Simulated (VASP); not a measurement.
# W (P6_3/mmc) in VASP: single point with PBEsol

Aim: the single point of W with PBEsol.

Program: VASP 6.6.1. These are calculated values, not measurements. Logs are shortened: lines on timing, memory, paths and dates and some standing lists are left out, and cuts for length are marked.

### 1 The cell of the first run

Symmetry: P6_3/mmc, No. 194, hexagonal system. Conventional cell: a = 2.940 Å, b = 2.940 Å, c = 9.639 Å, α = 90.00°, β = 90.00°, γ = 120.00°. Within 3.9 Å of W (site symmetry -3m) lie 12 W at 2.94 to 2.95 Å. W (site symmetry -6m2) has 12 W at 2.94 to 2.95 Å within 3.9 Å.

This isn't the form of W at room conditions, which is bcc.

### 2 Single point, PBEsol (Re replaced by W, lengths x 1.044, strained)

Contents of INCAR:

```
SYSTEM = W
PREC = Accurate ; ENCUT = 500
EDIFF = 1E-6 ; ISMEAR = 0
SIGMA = 0.1 ; LREAL = .False.
LASPH = .True. ; NELM = 120
ALGO = Normal ; ISIF = 2
LWAVE = .False. ; LCHARG = .True.
GGA = PS ; LELF = .True.
LVHAR = .True. ; NBANDS = 36
GGA_COMPAT = .False.
```

Contents of KPOINTS:

```
Automatic mesh
0
Gamma
  9 9 2
  0 0 0
```

Contents of POSCAR:

```
W
1.0
    2.9397068771      0.0000000000      0.0000000000
   -1.4698534385      2.5458608352      0.0000000000
    0.0000000000      0.0000000000      9.6388242213
W
4
Direct
    0.0000000000      0.0000000000      0.0000000000
    0.3333333300      0.6666666700      0.2500000000
    0.0000000000      0.0000000000      0.5000000000
    0.6666666700      0.3333333300      0.7500000000
```

Potentials or basis: VASP PAW PBE potentials, release 64 (W_sv).

Launch:

```bash
$ cat potpaw_PBE.64/W_sv/POTCAR > POTCAR
$ mpirun -np 1 vasp_std > vasp.out
```

OUTCAR:

```text
SYSTEM = W
   PREC = Accurate
   ENCUT = 500
   EDIFF = 1E-6
   ISMEAR = 0
   LREAL = .False.
   LASPH = .True.
   NELM = 120
   ISIF = 2
   GGA = PS

 ion  position               nearest neighbor table
   1  0.000  0.000  0.000-   2 2.95   4 2.95   2 2.95   4 2.95   4 2.95   2 2.95
   2  0.333  0.667  0.250-   1 2.95   3 2.95   1 2.95   3 2.95   1 2.95   3 2.95
   3  0.000  0.000  0.500-   2 2.95   4 2.95   2 2.95   4 2.95   4 2.95   2 2.95
   4  0.667  0.333  0.750-   1 2.95   3 2.95   1 2.95   3 2.95   1 2.95   3 2.95

  LATTYP: Found a hexagonal cell.
 ALAT       =     2.9397068771
 C/A-ratio  =     3.2788385456

  Lattice vectors:

 A1 = (   2.9397068771,   0.0000000000,   0.0000000000)
 A2 = (  -1.4698534385,   2.5458608352,   0.0000000000)
 A3 = (   0.0000000000,   0.0000000000,   9.6388242213)

Analysis of symmetry for initial positions (statically):
=====================================================================
 Subroutine PRICEL returns:
 Original cell was already a primitive cell.

 Routine SETGRP: Setting up the symmetry group for a
 hexagonal supercell.

 Subroutine GETGRP returns: Found 24 space group operations
 (whereof 12 operations were pure point group operations)
 out of a pool of 24 trial point group operations.

The static configuration has the point symmetry D_3d.
 The point group associated with its full space group is D_6h.

Analysis of symmetry for dynamics (positions and initial velocities):
=====================================================================
 Subroutine PRICEL returns:
 Original cell was already a primitive cell.

 Routine SETGRP: Setting up the symmetry group for a
 hexagonal supercell.

 Subroutine GETGRP returns: Found 24 space group operations
 (whereof 12 operations were pure point group operations)
 out of a pool of 24 trial point group operations.

The dynamic configuration has the point symmetry D_3d.
 The point group associated with its full space group is D_6h.

 Subroutine INISYM returns: Found 24 space group operations
 (whereof 12 operations are pure point group operations),
 and found     1 'primitive' translations

----------------------------------------------------------------------------------------

                                     Primitive cell

  volume of cell :      72.1378
[... 89 lines left out ...]
   LASPH  =      T    aspherical Exc in radial PAW
   ENCUT  =  500.0 eV  36.75 Ry    6.06 a.u.   5.36  5.36 17.57*2*pi/ulx,y,z
   NELM   =    120;   NELMIN=  2; NELMDL= -5     # of ELM steps
   EDIFF  = 0.1E-05   stopping-criterion for ELM
   LREAL  =      F    real-space projection
   EDIFFG = 0.1E-04   stopping-criterion for IOM
   NSW    =      0    number of steps for IOM
   IBRION =     -1    ionic relax: 0-MD 1-quasi-New 2-CG
   NFREE  =      0    steps in history (QN), initial steepest desc. (CG)
   ISIF   =      2    stress and relaxation
   ISYM   =      2    0-nonsym 1-usesym 2-fastsym
   POTIM  = 0.5000    time-step for ionic-motion
   TEBEG  =    0.0;   TEEND  =   0.0 temperature during run
   PSTRESS=    0.0 pullay stress
   NELECT =      56.0000    total number of electrons
   NUPDOWN=      -1.0000    fix difference up-down
   EMIN   =  10.00;   EMAX   =-10.00  energy-range for DOS
   EFERMI =   0.00;   METHOD = LEGACY
   ISMEAR =     0;   SIGMA  =   0.10  broadening in eV -4-tet -1-fermi 0-gaus
   EFERMI_NEDOS =   21; number of points for ismear=-14 and -15
   IALGO  =     38    algorithm
   IMIX   =      4    mixing-type and parameters
     AMIX     =   0.40;   BMIX     =  1.00
     AMIX_MAG =   1.60;   BMIX_MAG =  1.00
  volume/ion in A,a.u.               =      18.03       121.70
  Fermi-wavevector in a.u.,A,eV,Ry     =   1.504585  2.843252 30.800523  2.263775
  Thomas-Fermi vector in A             =   2.615545
   LORBIT       =      0    0 simple, 1 ext, 2 COOP (PROOUT), +10 PAW based schemes
   GGA     = PS    functional components
   LHFCALC =     F    Hartree Fock is set to
   AEXX    =    0.0000 exact exchange contribution
   IVDW    =     0    specifies the selected vdW correction
   LEPSILON=     F    determine dielectric tensor
   LRPA    =     F    only Hartree local field effects (RPA)
 non-spin polarized calculation
 Gauss-broadening in eV      SIGMA  =   0.10
  energy-cutoff  :      500.00
  volume of cell :       72.14
 maximum number of plane-waves:      1871
 NGX is ok and might be reduce to    24

 number of electron      56.0000020 magnetization

 Free energy of the ion-electron system (eV)
  ---------------------------------------------------
  ext. energy  EPLUGINS =         0.00000000
  ---------------------------------------------------
  free energy    TOTEN  =       -52.29119628 eV

  energy without entropy =      -52.26682295  energy(sigma->0) =      -52.27900962

 E-fermi :   9.0840     XC(G=0): -13.0363

 val. band max:        9.0548848076   @ k =   0.1111   0.1111   0.0000
 cond. band min:       9.1281032194   @ k =   0.4444   0.1111   0.0000
 fundamental gap:      0.0732184118
 Fermi energy:         9.0840145939

 k-point     1 :       0.0000    0.0000    0.0000
  band No.  band energies     occupation
      1     -64.7388      2.00000
      2     -64.7141      2.00000
      3     -64.6926      2.00000
      4     -64.6678      2.00000
      5     -29.2808      2.00000
      6     -28.8840      2.00000
[... 925 lines left out ...]
     35      13.0531      0.00000
     36      13.0531      0.00000

------------------------ aborting loop because EDIFF is reached ----------------------------------------

  FORCE on cell =-STRESS in cart. coord.  units (eV):
  Direction    XX          YY          ZZ          XY          YZ          ZX
  --------------------------------------------------------------------------------------
  -------------------------------------------------------------------------------------
  Total      -14.3341576    -14.3341576     -9.4726603     -0.0000000      0.0000000      0.0000000
  in kB     -318.3611089   -318.3611088   -210.3874336     -0.0000000      0.0000000      0.0000000
  external PRESSURE =    -282.3698838 kB  Pullay stress =       0.0000000 kB

 VOLUME and BASIS-vectors are now :
 -----------------------------------------------------------------------------
  energy-cutoff  :      500.00
  volume of cell :       72.14
      direct lattice vectors                 reciprocal lattice vectors
     2.939706877  0.000000000  0.000000000     0.340169970  0.196397224  0.000000000
    -1.469853438  2.545860835  0.000000000     0.000000000  0.392794447  0.000000000
     0.000000000  0.000000000  9.638824221     0.000000000  0.000000000  0.103747094

 POSITION                                       TOTAL-FORCE (eV/Angst)
 -----------------------------------------------------------------------------------
      0.00000      0.00000      0.00000        -0.000000      0.000000     -0.000000
     -0.00000      1.69724      2.40971         0.000000     -0.000000      0.000000
      0.00000      0.00000      4.81941        -0.000000      0.000000     -0.000000
      1.46985      0.84862      7.22912        -0.000000      0.000000     -0.000000
 -----------------------------------------------------------------------------------
    total drift:                                0.000000      0.000000      0.000000

  FREE ENERGIE OF THE ION-ELECTRON SYSTEM (eV)
  ---------------------------------------------------
  free  energy   TOTEN  =       -52.2911962850 eV

  energy  without entropy=      -52.2668229455  energy(sigma->0) =      -52.27900962
```

Wall time 30 s (1 thread of Intel Xeon 8481C, shared host); peak memory 0.21 GiB.

Results:

```yaml
Free_energy: -52.2912 eV
Pressure: -28.2 GPa
Band_gap_on_the_k_mesh: zero (bands 28 and 29 overlap by 1.07 eV)
```

Stress tensor (GPa, compression positive):
```
-31.84   0.00   0.00
  0.00 -31.84   0.00
  0.00   0.00 -21.04
```

Caveat: the cell differs from its parent crystal (Re replaced by W, lengths x 1.044, strained); the stress differs along the axes, from -32 to -21 GPa; the PAW data sets were made with another functional, which shifts forces and pressure a little; spin-orbit coupling is left out, which moves the levels of the heavy elements.

The gap in the log of VASP goes by the Fermi energy; the results here count the filled bands.